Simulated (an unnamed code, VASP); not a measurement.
**Al16Au in VASP and in the unnamed code**

The input INCAR:

```
PREC     = Accurate       # precision mode
ENCUT    = 520            # plane-wave cutoff, eV
EDIFF    = 1E-7           # SCF threshold, eV
ISMEAR   = 0              # smearing method
SIGMA    = 0.1            # smearing width, eV
LREAL    = Auto         
LASPH    = True           # aspherical terms in the spheres
NELM     = 100            # most SCF steps
ALGO     = Normal         # electronic algorithm
ISIF     = 2              # what is computed and relaxed
LWAVE    = False          # write WAVECAR
LCHARG   = True           # write CHGCAR
LDIPOL   = True         
IDIPOL   = 3            
DIPOL    = 0.5 0.5 0.301
GGA      = PE             # functional
IVDW     = 12             # dispersion correction
LELF     = True           # ELF
LVHAR    = True         
LVACPOTAV= True         
NBANDS   = 44             # bands
```

The input KPOINTS:

```
regular mesh
0
Gamma
  5 4 1
```

Contents of POSCAR:

```
Al16Au
1.0
    5.6324246412      0.0000000000      0.0000000000
    0.0000000000      7.9654513166      0.0000000000
    0.0000000000      0.0000000000     21.2293510975
Al Au
16 1
Direct
    0.2500000000      0.2500000000      0.1884183827
    0.2500000000      0.7500000000      0.1884183827
    0.7500000000      0.2500000000      0.1884183827
    0.7500000000      0.7500000000      0.1884183827
    0.0000000000      0.0000000000      0.2547466541
    0.0000000000      0.5000000000      0.2547466541
    0.5000000000      0.0000000000      0.2547466541
    0.5000000000      0.5000000000      0.2547466541
    0.2500000000      0.2500000000      0.3240951258
    0.2500000000      0.7500000000      0.3240951258
    0.7500000000      0.2500000000      0.3240951258
    0.7500000000      0.7500000000      0.3240951258
    0.0000000000      0.0000000000      0.3876402562
    0.0000000000      0.5000000000      0.3876402562
    0.5000000000      0.0000000000      0.3876402562
    0.5000000000      0.5000000000      0.3876402562
    0.0000000000      0.0625000000      0.4912703667
```

Input for the unnamed code:

```yaml
crystal:
  lattice:
    - [5.6324246412, 0.0, 0.0]
    - [0.0, 7.9654513166, 0.0]
    - [0.0, 0.0, 21.2293510975]
  atoms:
    - { symbol: Al, position: [0.25, 0.25, 0.1884183827] }
    - { symbol: Al, position: [0.25, 0.75, 0.1884183827] }
    - { symbol: Al, position: [0.75, 0.25, 0.1884183827] }
    - { symbol: Al, position: [0.75, 0.75, 0.1884183827] }
    - { symbol: Al, position: [0.0, 0.0, 0.2547466541] }
    - { symbol: Al, position: [0.0, 0.5, 0.2547466541] }
    - { symbol: Al, position: [0.5, 0.0, 0.2547466541] }
    - { symbol: Al, position: [0.5, 0.5, 0.2547466541] }
    - { symbol: Al, position: [0.25, 0.25, 0.3240951258] }
    - { symbol: Al, position: [0.25, 0.75, 0.3240951258] }
    - { symbol: Al, position: [0.75, 0.25, 0.3240951258] }
    - { symbol: Al, position: [0.75, 0.75, 0.3240951258] }
    - { symbol: Al, position: [0.0, 0.0, 0.3876402562] }
    - { symbol: Al, position: [0.0, 0.5, 0.3876402562] }
    - { symbol: Al, position: [0.5, 0.0, 0.3876402562] }
    - { symbol: Al, position: [0.5, 0.5, 0.3876402562] }
    - { symbol: Au, position: [0.0, 0.0625, 0.4912703667] }
basis:
  ecutwfc: 420
kpoints:
  mp_grid: { grid: [5, 4, 1] }
hamiltonian:
  xc: pbe
  dispersion: d3bj
scf:
  occupations: { method: gaussian, width: 0.1 }
output:
  forces: true
  eigenvalues: true
efield:
  axis: 3
  dipole_correction: true
  ramp_width: 0.04
```

Alike in both runs: task single point; functional PBE; dispersion D3(BJ); k mesh 5 × 4 × 1; occupations gaussian, width 0.1 eV; no spin polarisation.

|  | VASP | unnamed code |
| --- | --- | --- |
| version | VASP 6.6.1 | unnamed code |
| potentials or method | VASP PAW PBE potentials, release 64 (Al, Au) | scalar-relativistic, plane waves, PAW |
| plane-wave cutoff (eV) | 520 | 420 |
| valence electrons in the cell | 59 | 67 |

The unnamed code gave:

| Property | Result |
| --- | --- |
| gap on the k mesh at the Fermi level (eV) | none |
| rms of the force components (eV/Å) | 0.216 |
| work function, face that differs most (eV) | 4.08 |

**Question.** Which values does VASP return?

**Answer.** gap on the k mesh at the Fermi level (eV): none; rms of the force components (eV/Å): 0.218; work function, face that differs most (eV): 4.08.

Atom by atom the forces differ by 0.003 eV/Å (rms over components). A gap of «none» marks a metal or a gap that the smearing closes. VASP's potentials hold 59 valence electrons a cell and the unnamed code's 67, so a difference there can come from the potentials and not from the codes.

Spin-orbit coupling is off throughout.

Time and hardware:

|  | VASP | unnamed code |
| --- | --- | --- |
| wall time | not given | 20 s |
| run on | 1 core | 1 thread |
| processor | Intel Xeon 6975P-C (Granite Rapids) | Intel Xeon 6975P-C (Granite Rapids) |
| launch command | `mpirun -np 1 vasp_std > vasp.out` | `dft run input.yaml --threads 1 --pin off --max-ram 3072MiB --backend cpu --events-out ev --progress --plain --runs-dir out` |

Each time is that of a single run on a host shared with other jobs, which can slow it. A time includes anything else that the run computed. The unnamed code was a development build.
